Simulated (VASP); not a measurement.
Crystal: Y2F3.

```xyz
10
Lattice="4.6741 0.0000 0.0000 0.0000 4.6741 0.0000 0.0000 0.0000 8.8108" Properties=species:S:1:pos:R:3 pbc="T T T"
Y     0.0000    0.0000    0.0000
Y     2.3370    2.3370    0.0000
Y     0.0000    0.0000    4.4054
Y     2.3370    2.3370    4.4054
F     0.0000    0.0000    1.9942
F     2.3370    2.3370    1.9942
F     2.3370    2.3370    6.8166
F     0.0000    0.0000    6.8166
F     0.0000    2.3370    4.4753
F     2.3370    0.0000    4.3355
```

The cell was generated, and may not be a known phase.

```yaml
Program: VASP 6.6.1
Task: relaxation of cell and atoms
Functional: PBE
Potentials_or_basis: VASP PAW PBE potentials, release 64 (Y_sv, F)
Cutoff: 600 eV
k_mesh: 4 × 4 × 2
Occupations: gaussian, width 0.2 eV
Spin: no spin polarisation
```

At the start: pressure 6.9 GPa; volume 19.25 Å³/atom.

Task: How do energy, volume and symmetry change on relaxing?

Result: Over 7 steps the energy falls by 220.3 meV/atom and the volume is 21.09 Å³/atom (+9.6 %); space group P4/nmm (No. 129, to 0.1 Å) before and after.

The path:
```csv
step,energy change (eV),largest force (eV/Å),pressure (GPa),volume (Å³)
1,0.0000,3.7752,6.86,192.49
2,-1.3249,0.7490,-3.80,216.36
3,-1.3435,0.9404,-2.86,212.57
4,-2.1369,0.7003,0.56,212.29
5,-2.1966,0.1239,-0.49,212.43
6,-2.1966,0.1693,-0.40,212.42
7,-2.2034,0.0776,0.06,210.88
```

Final structure:
```
Y F
1.0
     4.92358    0.00000    0.00000
     0.00000    4.92358    0.00000
     0.00000    0.00000    8.69889
Y F
4 6
Direct
  0.00000 0.00000 0.00000
  0.50000 0.50000 0.00000
  0.00000 0.00000 0.50000
  0.50000 0.50000 0.50000
  0.00000 0.00000 0.25418
  0.50000 0.50000 0.25418
  0.50000 0.50000 0.74582
  0.00000 0.00000 0.74582
  0.00000 0.50000 0.50619
  0.50000 0.00000 0.49381
```

Caveat: the relaxation stopped at a loose force limit of 0.08 eV/Å, so its end isn't a converged minimum.

Run time: the PBE cell relaxation behind this (10 atoms in its input) took 25 min on one MPI rank of virtual AMD Turin. The command was `mpirun -np 1 vasp_std > vasp.out`. The host was shared with other jobs.
